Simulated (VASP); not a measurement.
# MnS (Fm-3m) in VASP: single point with PBE

Aim: the single point of MnS with PBE.

Program: VASP 6.6.1. These are calculated values, not measurements. Logs are shortened: lines on timing, memory, paths and dates and some standing lists are left out, and cuts for length are marked.

## 1. The cell of the first run

Symmetry: Fm-3m, No. 225, cubic system. Conventional cell: a = 4.694 Å, b = 4.694 Å, c = 4.694 Å, α = 90.00°, β = 90.00°, γ = 90.00°. Within 3.1 Å of Mn (site symmetry m-3m) lie 6 S at 2.35 Å. Within 3.1 Å of S (site symmetry m-3m) lie 6 Mn at 2.35 Å.

## 2. Single point, PBE

The input, POSCAR:

```
MnS
1.0
    0.0000000000      2.3468236396      2.3468236396
    2.3468236396      0.0000000000      2.3468236396
    2.3468236396      2.3468236396      0.0000000000
Mn S
1 1
Direct
    0.0000000000      0.0000000000      0.0000000000
    0.5000000000      0.5000000000      0.5000000000
```

The input, INCAR.step1:

```
ALGO = Normal ; EDIFF = 1E-6
ENCUT = 400 ; GGA = PE
GGA_COMPAT = F ; ISIF = 2
ISMEAR = 0 ; LASPH = T
LCHARG = T ; LMAXMIX = 4
LORBIT = 11 ; LREAL = F
LWAVE = F ; NBANDS = 16
NEDOS = 2001 ; NELM = 120
PREC = Accurate ; SIGMA = 0.1
```

The input, KPOINTS.step1:

```
k-points
0
Gamma
  16 16 16
```

The input, INCAR.step2:

```
ALGO = Normal ; EDIFF = 1E-6
ENCUT = 400 ; GGA = PE
GGA_COMPAT = F ; ICHARG = 11
ISIF = 2 ; ISMEAR = -5
LASPH = T ; LCHARG = F
LMAXMIX = 4 ; LORBIT = 11
LREAL = F ; LWAVE = F
NBANDS = 16 ; NEDOS = 2001
NELM = 120 ; PREC = Accurate
SIGMA = 0.1
```

The input, KPOINTS.step2:

```
k-points
0
Gamma
  24 24 24
```

Potentials or basis: VASP PAW PBE potentials, release 64 (Mn_pv, S).

Started as:

```
cat potpaw_PBE.64/Mn_pv/POTCAR potpaw_PBE.64/S/POTCAR > POTCAR
cp INCAR.step1 INCAR
cp KPOINTS.step1 KPOINTS
mpirun -np 1 vasp_std > vasp.out
cp INCAR.step2 INCAR
cp KPOINTS.step2 KPOINTS
mpirun -np 1 vasp_std > vasp.out
```

OUTCAR:

```text
EDIFF = 1E-6
   ENCUT = 400
   GGA = PE
   ICHARG = 11
   ISIF = 2
   ISMEAR = -5
   LASPH = T
   LORBIT = 11
   LREAL = F
   NELM = 120
   PREC = Accurate

 ion  position               nearest neighbor table
   1  0.000  0.000  0.000-   2 2.35   2 2.35   2 2.35   2 2.35   2 2.35   2 2.35
   2  0.500  0.500  0.500-   1 2.35   1 2.35   1 2.35   1 2.35   1 2.35   1 2.35

  LATTYP: Found a face centered cubic cell.
 ALAT       =     4.6936472792

  Lattice vectors:

 A1 = (   0.0000000000,   2.3468236396,   2.3468236396)
 A2 = (   2.3468236396,   0.0000000000,   2.3468236396)
 A3 = (   2.3468236396,   2.3468236396,   0.0000000000)

Analysis of symmetry for initial positions (statically):
=====================================================================
 Subroutine PRICEL returns:
 Original cell was already a primitive cell.

 Routine SETGRP: Setting up the symmetry group for a
 face centered cubic supercell.

 Subroutine GETGRP returns: Found 48 space group operations
 (whereof 48 operations were pure point group operations)
 out of a pool of 48 trial point group operations.

The static configuration has the point symmetry O_h .

Analysis of symmetry for dynamics (positions and initial velocities):
=====================================================================
 Subroutine PRICEL returns:
 Original cell was already a primitive cell.

 Routine SETGRP: Setting up the symmetry group for a
 face centered cubic supercell.

 Subroutine GETGRP returns: Found 48 space group operations
 (whereof 48 operations were pure point group operations)
 out of a pool of 48 trial point group operations.

The dynamic configuration has the point symmetry O_h .

 Subroutine INISYM returns: Found 48 space group operations
 (whereof 48 operations are pure point group operations),
 and found     1 'primitive' translations

----------------------------------------------------------------------------------------

                                     Primitive cell

  volume of cell :      25.8506

  direct lattice vectors                    reciprocal lattice vectors
     0.000000000  2.346823640  2.346823640    -0.213053930  0.213053930  0.213053930
     2.346823640  0.000000000  2.346823640     0.213053930 -0.213053930  0.213053930
     2.346823640  2.346823640  0.000000000     0.213053930  0.213053930 -0.213053930

  length of vectors
     3.318909820  3.318909820  3.318909820     0.369020232  0.369020232  0.369020232

  position of ions in fractional coordinates (direct lattice)
     0.000000000  0.000000000  0.000000000
     0.500000000  0.500000000  0.500000000

  ion indices of the primitive-cell ions
   primitive index   ion index
                 1           1
                 2           2

----------------------------------------------------------------------------------------

 KPOINTS: k-points

Automatic generation of k-mesh.
 Grid dimensions read from file:
 generate k-points for:   24   24   24

 Generating k-lattice:

  Cartesian coordinates                     Fractional coordinates (reciprocal lattice)
    -0.008877247  0.008877247  0.008877247     0.041666667  0.000000000  0.000000000
     0.008877247 -0.008877247  0.008877247     0.000000000  0.041666667  0.000000000
     0.008877247  0.008877247 -0.008877247     0.000000000  0.000000000  0.041666667

  Length of vectors
     0.015375843  0.015375843  0.015375843

  Shift w.r.t. Gamma in fractional coordinates (k-lattice)
     0.000000000  0.000000000  0.000000000

 TETIRR: Found   1864 inequivalent tetrahedra from    82944

 Subroutine IBZKPT returns following result:
 ===========================================

 Found    413 irreducible k-points:

 Following reciprocal coordinates:
            Coordinates               Weight
  0.000000  0.000000  0.000000      1.000000
  0.041667  0.000000  0.000000      8.000000
  0.083333  0.000000  0.000000      8.000000
  0.125000  0.000000  0.000000      8.000000
  0.166667  0.000000  0.000000      8.000000
  0.208333  0.000000  0.000000      8.000000
[... 16 lines left out ...]
  0.416667  0.041667  0.000000     24.000000
  0.458333  0.041667  0.000000     24.000000
 [... further k-points ...]
   k-points           NKPTS =    413   k-points in BZ     NKDIM =    413   number of bands    NBANDS=     16
   number of dos      NEDOS =   2001   number of ions     NIONS =      2
   total plane-waves  NPLWV =  13824
   dimension x,y,z NGX =    24 NGY =   24 NGZ =   24
   dimension x,y,z NGXF=    48 NGYF=   48 NGZF=   48
   ions per type =               1   1
   NGX,Y,Z   is equivalent  to a cutoff of  12.02, 12.02, 12.02 a.u.
   NGXF,Y,Z  is equivalent  to a cutoff of  24.04, 24.04, 24.04 a.u.
 SYSTEM =  unknown system
   PREC   = accura    normal or accurate (medium, high low for compatibility)
   ISTART =      0    job   : 0-new  1-cont  2-samecut
   ICHARG =     11    charge: 1-file 2-atom 10-const
   ISPIN  =      1    spin polarized calculation?
   LNONCOLLINEAR =      F non collinear calculations
   LSORBIT =      F    spin-orbit coupling
   LASPH  =      T    aspherical Exc in radial PAW
   ENCUT  =  400.0 eV  29.40 Ry    5.42 a.u.   5.41  5.41  5.41*2*pi/ulx,y,z
   NELM   =    120;   NELMIN=  2; NELMDL=  0     # of ELM steps
   EDIFF  = 0.1E-05   stopping-criterion for ELM
   LREAL  =      F    real-space projection
   EDIFFG = 0.1E-04   stopping-criterion for IOM
   NSW    =      0    number of steps for IOM
   IBRION =     -1    ionic relax: 0-MD 1-quasi-New 2-CG
   NFREE  =      0    steps in history (QN), initial steepest desc. (CG)
   ISIF   =      2    stress and relaxation
   ISYM   =      2    0-nonsym 1-usesym 2-fastsym
   POTIM  = 0.5000    time-step for ionic-motion
   TEBEG  =    0.0;   TEEND  =   0.0 temperature during run
   PSTRESS=    0.0 pullay stress
   NELECT =      19.0000    total number of electrons
   NUPDOWN=      -1.0000    fix difference up-down
   EMIN   =  10.00;   EMAX   =-10.00  energy-range for DOS
   EFERMI =   0.00;   METHOD = LEGACY
   ISMEAR =    -5;   SIGMA  =   0.10  broadening in eV -4-tet -1-fermi 0-gaus
   EFERMI_NEDOS =   21; number of points for ismear=-14 and -15
   IALGO  =     38    algorithm
   IMIX   =      4    mixing-type and parameters
     AMIX     =   0.40;   BMIX     =  1.00
     AMIX_MAG =   1.60;   BMIX_MAG =  1.00
  volume/ion in A,a.u.               =      12.93        87.22
  Fermi-wavevector in a.u.,A,eV,Ry     =   1.477414  2.791908 29.698150  2.182752
  Thomas-Fermi vector in A             =   2.591821
   LORBIT       =     11    0 simple, 1 ext, 2 COOP (PROOUT), +10 PAW based schemes
   GGA     = PE    functional components
   LHFCALC =     F    Hartree Fock is set to
   AEXX    =    0.0000 exact exchange contribution
   IVDW    =     0    specifies the selected vdW correction
   LEPSILON=     F    determine dielectric tensor
   LRPA    =     F    only Hartree local field effects (RPA)
 non-spin polarized calculation
 Fermi weights with tetrahedron method with Bloechl corrections
  energy-cutoff  :      400.00
  volume of cell :       25.85
 maximum number of plane-waves:       495
 NGX is ok and might be reduce to    24

 number of electron      18.9999990 magnetization

 Free energy of the ion-electron system (eV)
  ---------------------------------------------------
  ext. energy  EPLUGINS =         0.00000000
  ---------------------------------------------------
  free energy    TOTEN  =       -12.80842104 eV

  energy without entropy =      -12.80842104  energy(sigma->0) =      -12.80842104

 E-fermi :  10.0170     XC(G=0): -12.3382

 val. band max:       10.0419208320   @ k =  -0.1250   0.2083   0.0833
 cond. band min:      10.0085412610   @ k =   0.2500   0.2083   0.0417
 fundamental gap:     -0.0333795709
 Fermi energy:        10.0169885505

 k-point     1 :       0.0000    0.0000    0.0000
  band No.  band energies     occupation
      1     -37.9363      2.00000
      2     -37.9363      2.00000
      3     -37.9363      2.00000
      4      -6.4974      2.00000
      5       8.2306      2.00000
      6       8.2306      2.00000
[... 8 lines left out ...]
     15      20.4460      0.00000
     16      20.4460      0.00000

 k-point     2 :       0.0417    0.0000    0.0000
  band No.  band energies     occupation
      1     -37.9380      2.00000
      2     -37.9368      2.00000
      3     -37.9368      2.00000
      4      -6.4706      2.00000
      5       7.8051      2.00000
      6       7.8448      2.00000
[... 8 lines left out ...]
     15      20.4387      0.00000
     16      20.4387      0.00000

 k-point     3 :       0.0833    0.0000    0.0000
  band No.  band energies     occupation
      1     -37.9403      2.00000
      2     -37.9378      2.00000
      3     -37.9378      2.00000
      4      -6.3907      2.00000
      5       7.2172      2.00000
      6       7.3908      2.00000
[... 8 lines left out ...]
     15      20.4046      0.00000
     16      20.4046      0.00000

 k-point     4 :       0.1250    0.0000    0.0000
  band No.  band energies     occupation
      1     -37.9433      2.00000
      2     -37.9382      2.00000
      3     -37.9382      2.00000
      4      -6.2596      2.00000
      5       6.5394      2.00000
      6       6.9630      2.00000
[... 8 lines left out ...]
     15      20.2996      0.00000
     16      20.2996      0.00000

 k-point     5 :       0.1667    0.0000    0.0000
  band No.  band energies     occupation
      1     -37.9476      2.00000
      2     -37.9386      2.00000
      3     -37.9386      2.00000
      4      -6.0804      2.00000
      5       5.8069      2.00000
      6       6.5694      2.00000
[... 8 lines left out ...]
     15      20.0501      0.00000
     16      20.0501      0.00000

 k-point     6 :       0.2083    0.0000    0.0000
  band No.  band energies     occupation
      1     -37.9528      2.00000
      2     -37.9393      2.00000
      3     -37.9393      2.00000
      4      -5.8578      2.00000
      5       5.0531      2.00000
      6       6.2144      2.00000
[... 8 lines left out ...]
     15      19.6197      0.00000
     16      19.6197      0.00000
[... 267 lines left out ...]
 k-point    21 :       0.3333    0.0417    0.0000
  band No.  band energies     occupation
      1     -37.9673      2.00000
      2     -37.9416      2.00000
      3     -37.9411      2.00000
      4      -5.1027      2.00000
      5       3.1497      2.00000
      6       5.4032      2.00000
[... 8 lines left out ...]
     15      18.2994      0.00000
     16      21.0564      0.00000

 k-point    22 :       0.3750    0.0417    0.0000
  band No.  band energies     occupation
      1     -37.9720      2.00000
      2     -37.9421      2.00000
      3     -37.9418      2.00000
      4      -4.8140      2.00000
      5       2.5559      2.00000
      6       5.2215      2.00000
[... 8 lines left out ...]
     15      17.7867      0.00000
     16      21.7799      0.00000

 k-point    23 :       0.4167    0.0417    0.0000
  band No.  band energies     occupation
      1     -37.9757      2.00000
      2     -37.9426      2.00000
      3     -37.9423      2.00000
      4      -4.5544      2.00000
      5       2.0667      2.00000
      6       5.0891      2.00000
[... 8 lines left out ...]
     15      17.3266      0.00000
     16      22.4061      0.00000

 k-point    24 :       0.4583    0.0417    0.0000
  band No.  band energies     occupation
      1     -37.9779      2.00000
      2     -37.9427      2.00000
      3     -37.9426      2.00000
      4      -4.3578      2.00000
      5       1.7199      2.00000
      6       5.0067      2.00000
[... 8 lines left out ...]
     15      16.9519      0.00000
     16      22.8899      0.00000

 [... further k-points ...]
[... 5 lines left out ...]
  --------------------------------------------------------------------------------------
  -------------------------------------------------------------------------------------
  Total       -0.3397216     -0.3397216     -0.3397216     -0.0000000      0.0000000     -0.0000000
  in kB      -21.0553451    -21.0553451    -21.0553451     -0.0000000      0.0000000     -0.0000000
  external PRESSURE =     -21.0553451 kB  Pullay stress =       0.0000000 kB

 VOLUME and BASIS-vectors are now :
 -----------------------------------------------------------------------------
  energy-cutoff  :      400.00
  volume of cell :       25.85
      direct lattice vectors                 reciprocal lattice vectors
     0.000000000  2.346823640  2.346823640    -0.213053930  0.213053930  0.213053930
     2.346823640  0.000000000  2.346823640     0.213053930 -0.213053930  0.213053930
     2.346823640  2.346823640  0.000000000     0.213053930  0.213053930 -0.213053930

 POSITION                                       TOTAL-FORCE (eV/Angst)
 -----------------------------------------------------------------------------------
      0.00000      0.00000      0.00000        -0.000000     -0.000000     -0.000000
      2.34682      2.34682      2.34682         0.000000      0.000000      0.000000
 -----------------------------------------------------------------------------------
    total drift:                                0.000000     -0.000000     -0.000000

  FREE ENERGIE OF THE ION-ELECTRON SYSTEM (eV)
  ---------------------------------------------------
  free  energy   TOTEN  =       -12.8084210419 eV

  energy  without entropy=      -12.8084210419  energy(sigma->0) =      -12.80842104

 total charge

# of ion       s       p       d       tot
------------------------------------------
    1        0.262   6.246   5.284  11.791
    2        1.316   2.406   0.000   3.722
--------------------------------------------------
tot          1.578   8.652   5.284  15.513
```

Run time: 73 s. Hardware: 1 thread of Intel Xeon (Emerald Rapids), shared host; peak memory 0.23 GiB.

What came out:

```
Valence electrons inside the program's atomic spheres : Mn 11.79; S 3.72
```

Levels at points of the mesh, in eV from the Fermi level:
| k point | band 6 | band 7 | band 8 | band 9 | band 10 | band 11 | band 12 | band 13 |
| --- | --- | --- | --- | --- | --- | --- | --- | --- |
| (0.00, 0.00, 0.00) | -1.79 | -1.79 | -1.69 | -1.69 | -1.69 | -1.52 | -1.52 | 5.45 |
| (0.50, 0.00, 0.00) | -5.01 | -5.01 | -0.33 | -0.33 | 0.14 | 3.33 | 3.33 | 3.67 |
| (0.50, 0.50, 0.00) | -3.98 | -3.98 | -3.10 | -0.93 | -0.01 | -0.01 | 0.66 | 2.99 |

Caveat: an odd number of electrons without spin polarisation forces a metal; a magnetic or distorted state may lie lower; the run has no spin polarisation; semilocal functionals often make such compounds metallic where correlation or magnetic order opens a gap, which also shifts bond lengths. Spin polarisation is off, so any magnetic state and its effect on volume and gap are missing.
